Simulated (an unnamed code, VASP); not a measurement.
## Two plane-wave programs on CuO

```xyz
4
Lattice="2.3447 -1.7134 0.0000 2.3447 1.7134 0.0000 -0.8606 0.0000 5.0594" Properties=species:S:1:pos:R:3 pbc="T T T"
Cu    0.7420   -0.8457    2.5297
Cu    1.1723    0.8457    0.0000
O     1.6421    0.2841    3.8133
O     2.0724   -0.2841    1.2836
```

Alike in both runs: task single point; functional PBE0; k mesh 6 × 6 × 4; occupations fermi-dirac, width 0.05 eV; no spin polarisation.

|  | VASP | unnamed code |
| --- | --- | --- |
| version | VASP 6.6.1 | unnamed code |
| potentials or method | VASP PAW PBE potentials, release 64 (Cu, O) | unnamed-code PAW |
| plane-wave cutoff (eV) | 520 | 420 |
| valence electrons in the cell | 34 | 50 |

```tsv
	VASP	unnamed code	unnamed code less VASP
gap on the k mesh at the Fermi level (eV)	none	none	-
pressure (GPa)	0.6	-0.2	-0.80
traceless stress, the component that is largest in VASP (GPa)	-1.56	-2.13	-0.569
rms of the force components (eV/Å)	0.410	0.385	-0.0252
```

Atom by atom the forces differ by 0.041 eV/Å (rms over components). A gap of «none» marks a metal or a gap that the smearing closes. VASP's potentials hold 34 valence electrons a cell and the unnamed code's 50, so a difference there can come from the potentials and not from the codes.

The k mesh is coarse, so the values compare programs but aren't converged.

How long it took:

- unnamed code: 22 s of wall time on 1 NVIDIA H100 GPU, with 2 threads of an AMD EPYC 7R13 (Zen 3).

Each run was timed once on a shared host, so it is rough. A run may also have computed things that aren't shown. The unnamed code was a development build. These times show the scale of the cost.
